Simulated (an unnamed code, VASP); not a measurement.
**Two plane-wave programs on Ta**

INCAR

```
SYSTEM = Ta
PREC = Accurate
ENCUT = 520
EDIFF = 1E-6
ISMEAR = -1
SIGMA = 0.1
LREAL = .False.
LASPH = .True.
NELM = 100
ALGO = Normal
ISIF = 2
LWAVE = .False.
LCHARG = .False.
GGA = CA
NBANDS = 12
```

File KPOINTS:

```
regular mesh
0
Gamma
  15 15 15
  0 0 0
```

File POSCAR:

```
Ta
1.0
    0.0000000000      2.0979620991      2.0979620991
    2.0979620991      0.0000000000      2.0979620991
    2.0979620991      2.0979620991      0.0000000000
Ta
1
Direct
    0.0000000000      0.0000000000      0.0000000000
```

Input for the unnamed code:

```yaml
crystal:
  lattice:
    - [0.0, 2.0979620991, 2.0979620991]
    - [2.0979620991, 0.0, 2.0979620991]
    - [2.0979620991, 2.0979620991, 0.0]
  atoms:
    - { symbol: Ta, position: [0.0, 0.0, 0.0] }
hamiltonian:
  xc: lda
  pseudopotentials:
    kind: paw
    paw:
      Ta: "pseudopotentials/Ta.paw"
basis:
  ecutwfc: 420
  fft_grid_basis: typed
kpoints:
  mp_grid: { grid: [15, 15, 15], shift: [0, 0, 0] }
magnetization:
  spin_polarized: false
scf:
  occupations: { method: fermi_dirac, width: 0.1 }
  lower_state_search: "off"
output:
  stress: true
```

Alike in both runs: task single point; functional LDA; k mesh 15 × 15 × 15; occupations fermi-dirac, width 0.1 eV; no spin polarisation.

```csv
,VASP,unnamed code
version,VASP 6.6.1,unnamed code
potentials or method,"VASP PAW LDA potentials, release 64 (Ta_pv), cutoff 520 eV","plane waves (420 eV) with PAW, scalar-relativistic"
valence electrons in the cell,11,13
```

```csv
,VASP,unnamed code,unnamed code less VASP
pressure (GPa),-6.9,-7.6,-0.65
```

LDA's correlation is that of Perdew and Zunger in VASP and of Perdew and Wang (1992) in the unnamed code. VASP's potentials hold 11 valence electrons a cell and the unnamed code's 13, so a difference there can come from the potentials and not from the codes.

Spin-orbit coupling is off throughout.

Cost of the runs:

|  | unnamed code | VASP |
| --- | --- | --- |
| wall time | 0.71 s | not given |
| run on | 2 threads | 1 core |
| processor | Arm Neoverse V2 | Intel Xeon 8259CL |
| launch command | `dft run input.yaml --threads 2 --pin off --max-ram 5120MiB --backend cpu --events-out ev --progress --plain --runs-dir out` | `mpirun -np 1 vasp_std > vasp.out` |

Each run was timed once on a shared host, so it is rough. A run may also have computed things that aren't shown. The unnamed code was a development build. These times show the scale of the cost.
